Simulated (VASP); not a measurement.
Input of a VASP 6.6.1 run:

The input POSCAR:

```
CSe2
1.0
    2.5554698622     -2.4839183566      0.0000000000
    2.5554698622      2.4839183566      0.0000000000
    0.0000000000      0.0000000000      7.7358160113
Se C
4 2
Direct
    0.2611776485      0.7388223515      0.8592811263
    0.7388223515      0.2611776485      0.1407188737
    0.2388223515      0.7611776485      0.3592811263
    0.7611776485      0.2388223515      0.6407188737
    0.0000000000      0.0000000000      0.0000000000
    0.5000000000      0.5000000000      0.5000000000
```

Contents of INCAR.step1:

```
SYSTEM = CSe2
ALGO = Normal ; EDIFF = 1E-4
ENCUT = 520 ; GGA = PE
ISMEAR = -1 ; LASPH = .True.
LCHARG = .False. ; LREAL = .False.
LWAVE = .True. ; NBANDS = 25
NELM = 100 ; PREC = Accurate
SIGMA = 0.05
```

The input INCAR.step2:

```
SYSTEM = CSe2
ALGO = Normal ; EDIFF = 1E-7
ENCUT = 520 ; ISIF = 2
ISMEAR = -1 ; ISTART = 1
LASPH = .True. ; LCHARG = .False.
LMIXTAU = .True. ; LREAL = .False.
LWAVE = .False. ; METAGGA = R2SCAN
NBANDS = 25 ; NELM = 100
PREC = Accurate ; SIGMA = 0.05
```

KPOINTS

```
k-points
0
Gamma
  6 6 3
  0 0 0
```

Potentials or basis: VASP PAW PBE potentials, release 64 (Se, C).

Command:

```console
$ cat potpaw_PBE.64/Se/POTCAR potpaw_PBE.64/C/POTCAR > POTCAR
$ cp INCAR.step1 INCAR
$ mpirun -np 1 vasp_std > vasp.out
$ cp INCAR.step2 INCAR
$ mpirun -np 1 vasp_std > vasp.out
```

Task: What does it give for the pressure?

Result: 20.5 GPa.

Task: What does it give for the band gap on the k mesh?

Result: Zero (bands 16 and 17 overlap by 1.06 eV).

Task: Estimate the largest force.

Result: 0.143 eV/Å.

Forces in eV/Å, atoms in the order of the input:
```
Se   0.000 -0.109 -0.093
Se   0.000  0.109  0.093
Se   0.000  0.109 -0.093
Se   0.000 -0.109  0.093
C    0.000  0.000  0.000
C    0.000  0.000  0.000
```

Caveat: the cell stands under pressure; the PAW data sets were made with another functional, which shifts forces and pressure a little.

Time and hardware: the r2SCAN single point behind this (6 atoms in its input) took 2 min of wall time on one MPI rank of Intel Xeon 6975P-C (Granite Rapids). The host was shared with other jobs, which can slow a run.
